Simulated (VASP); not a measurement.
A run of VASP 6.6.1 is set up as follows.

POSCAR

```
K2S
1.0
    0.0000000000      3.7027186978      3.7027186978
    3.7027186978      0.0000000000      3.7027186978
    3.7027186978      3.7027186978      0.0000000000
K S
2 1
Direct
    0.2500000000      0.2500000000      0.2500000000
    0.7500000000      0.7500000000      0.7500000000
    0.0000000000      0.0000000000      0.0000000000
```

INCAR.step1

```
SYSTEM = K2S
  PREC = Accurate
  ENCUT = 400
  EDIFF = 1E-5
  ISMEAR = 0
  SIGMA = 0.01
  LREAL = .False.
  LASPH = .True.
  NELM = 120
  ALGO = Normal
  ISIF = 2
  LWAVE = .True.
  LCHARG = .False.
  GGA = PE
  NBANDS = 19
  GGA_COMPAT = .False.
```

The input INCAR.step2:

```
SYSTEM = K2S
  PREC = Accurate
  ENCUT = 400
  EDIFF = 1E-6
  ISMEAR = 0
  SIGMA = 0.01
  LREAL = .False.
  LASPH = .True.
  NELM = 120
  ALGO = Normal
  ISIF = 2
  LWAVE = .False.
  LCHARG = .False.
  GGA = PE
  LHFCALC = .True.
  HFSCREEN = 0.2079
  PRECFOCK = Normal
  ISTART = 1
  NBANDS = 19
  GGA_COMPAT = .False.
```

Contents of KPOINTS:

```
Automatic mesh
0
Gamma
  3 3 3
  0 0 0
```

Potentials or basis: VASP PAW PBE potentials, release 64 (K_sv, S).

Command:

```console
$ cat potpaw_PBE.64/K_sv/POTCAR potpaw_PBE.64/S/POTCAR > POTCAR
$ cp INCAR.step1 INCAR
$ mpirun -np 1 vasp_std > vasp.out
$ cp INCAR.step2 INCAR
$ mpirun -np 1 vasp_std > vasp.out
```

(1) What does it give for the pressure?

(2) What does it give for the band gap on the k mesh?

Answers

(1) 0.2 GPa.

(2) 3.33 eV (least direct gap 3.49 eV).

Caveat: the k points lie up to 0.49 Å⁻¹ apart; the PAW data sets were made with another functional, which shifts forces and pressure a little; an odd mesh through Γ misses points on the zone boundary, where band edges can lie.

Timing: a run of the HSE06 single point behind this (3 atoms in its input) took 3.8 min of wall time on one MPI rank of AMD EPYC 7R13 (Zen 3). The host was shared with other jobs.
